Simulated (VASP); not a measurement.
Runs of VASP 6.6.1 on Al. The structure is that of space group P6_3/mmc (No. 194), or close to it. The cells are those of the table. This isn't the form of Al at room conditions, which is fcc.

| task | cell | gap on the mesh (eV) | pressure (GPa) |
| --- | --- | --- | --- |
| single point | a = 2.652, b = 2.652, c = 4.494 Å, angles 90.0, 90.0, 120.0°, 2 atoms | none | 19.5 |
| single point | a = 2.787, b = 2.787, c = 4.787 Å, angles 90.0, 90.0, 120.0°, 2 atoms | none | (a) |
| single point | a = 2.510, b = 2.510, c = 4.198 Å, angles 90.0, 90.0, 120.0°, 2 atoms | none | 59.5 |
| relaxation of cell and atoms | relaxed to 40 GPa from a = 2.860, b = 2.860, c = 4.670 Å, angles 90.0, 90.0, 120.0°, 2 atoms | none | 39.9 |
| single point | a = 2.569, b = 2.569, c = 4.326 Å, angles 90.0, 90.0, 120.0°, 2 atoms | none | 39.4 |

Alike in all rows: level r2SCAN; potentials or basis VASP PAW PBE potentials, release 64 (Al); no spin polarisation; k mesh 9 × 9 × 5; cutoff (eV) 550; smearing fermi-dirac 0.1 eV.

Task: Fill in the values left out.

Result: (a) -0.3.

Caveats: the PAW data sets were made with another functional, which shifts forces and pressure a little; the cell stands under pressure (at least some runs); the cell is relaxed towards a set pressure, so the run minimises the enthalpy, not the energy (at least some runs).

A gap of «none» marks levels without a gap at the run's occupations.

Wall time of the runs with 2 atoms in the input: r2SCAN single point (4 runs), 19 to 36 s each; r2SCAN cell relaxation, 3.5 min. They ran on one MPI rank of Intel Xeon 8481C. Launch command: `mpirun -np 1 vasp_std > vasp.out`. Each time covers all that its run computed. The hosts were shared with other jobs, which can slow a run.
